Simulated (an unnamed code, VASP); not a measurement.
**Two plane-wave programs on KMg6Zn**

```
Zn K Mg
1.0
     5.19403    0.00000    0.00000
     0.00000    3.38719    5.78567
     0.00000   -3.38719    5.78567
Zn K Mg
1 1 6
Direct
  0.00000 0.85258 0.85258
  0.50000 0.67084 0.67084
  0.50000 0.16334 0.16334
  0.50000 0.67599 0.15860
  0.50000 0.15860 0.67599
  0.00000 0.33272 0.33272
  0.00000 0.84410 0.30183
  0.00000 0.30183 0.84410
```

Alike in both runs: task single point; functional PBE; k mesh 5 × 5 × 5; occupations fermi-dirac, width 0.05 eV; no spin polarisation.

```csv
,VASP,unnamed code
version,VASP 6.6.1,unnamed code
potentials or method,"VASP PAW PBE potentials, release 64 (Zn, K_sv, Mg)",unnamed-code PAW
plane-wave cutoff (eV),520,420
valence electrons in the cell,33,81
```

The unnamed code gave:

* gap on the k mesh at the Fermi level (eV): none
* pressure (GPa): 0.0
* traceless stress, the component that is largest in VASP (GPa): 0.69
* rms of the force components (eV/Å): 0.030

Problem. Estimate VASP's values.

Solution. gap on the k mesh at the Fermi level (eV): none; pressure (GPa): 0.0; traceless stress, the component that is largest in VASP (GPa): 0.69; rms of the force components (eV/Å): 0.031.

Atom by atom the forces differ by 0.002 eV/Å (rms over components). A gap of «none» marks a metal or a gap that the smearing closes. VASP's potentials hold 33 valence electrons a cell and the unnamed code's 81, so a difference there can come from the potentials and not from the codes.

How long it took:

- unnamed code: 3.4 s of wall time on 4 threads of an Intel Xeon Platinum 8488C (Sapphire Rapids), started by `dft run input.yaml --threads 4 --pin off --max-ram 10240MiB --backend cpu --events-out ev --progress --plain --runs-dir out`.

Each time is that of a single run on a host shared with other jobs, which can slow it. A time includes anything else that the run computed. The unnamed code was a development build. These times show the scale of the cost.
